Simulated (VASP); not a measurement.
Runs of VASP 6.6.1 on Si. The structure is that of space group P6_3/mmc (No. 194), or close to it. The cells are those of the table. This isn't the form of Si at room conditions, which is diamond.

| task | cell | gap on the mesh (eV) | pressure (GPa) |
| --- | --- | --- | --- |
| single point | a = 2.294, b = 2.294, c = 3.916 Å, angles 90.0, 90.0, 120.0°, 2 atoms | none | (a) |
| relaxation of cell and atoms | relaxed to 150 GPa from a = 2.246, b = 2.246, c = 3.825 Å, angles 90.0, 90.0, 120.0°, 2 atoms | none | 150.0 |
| single point | a = 2.246, b = 2.246, c = 3.825 Å, angles 90.0, 90.0, 120.0°, 2 atoms | none | 150.3 |
| single point | a = 2.432, b = 2.432, c = 4.154 Å, angles 90.0, 90.0, 120.0°, 2 atoms | none | (b) |
| single point | a = 2.359, b = 2.359, c = 4.029 Å, angles 90.0, 90.0, 120.0°, 2 atoms | none | 75.2 |
| single point | a = 2.659, b = 2.659, c = 4.504 Å, angles 90.0, 90.0, 120.0°, 2 atoms | none | 0.1 |

Alike in all rows: level LDA; potentials or basis VASP PAW LDA potentials, release 64 (Si); no spin polarisation; k mesh 21 × 21 × 10; cutoff (eV) 500; smearing gaussian 0.1 eV.

Problem. Fill in the values left out.

Solution. (a) 112.8; (b) 45.2.

Caveats: the cell stands under pressure (at least some runs); the cell is relaxed towards a set pressure, so the run minimises the enthalpy, not the energy (at least some runs).

A gap of «none» marks levels without a gap at the run's occupations.

Wall-clock times with 2 atoms in the input: LDA cell relaxation, 28 s; LDA single point (5 runs), 20 to 64 s each. They ran on one MPI rank of Intel Xeon (Emerald Rapids) or Intel Xeon 8481C. Launch command: `mpirun -np 1 vasp_std > vasp.out`. This isn't a like-for-like benchmark. The hosts were shared, so the times are rough.
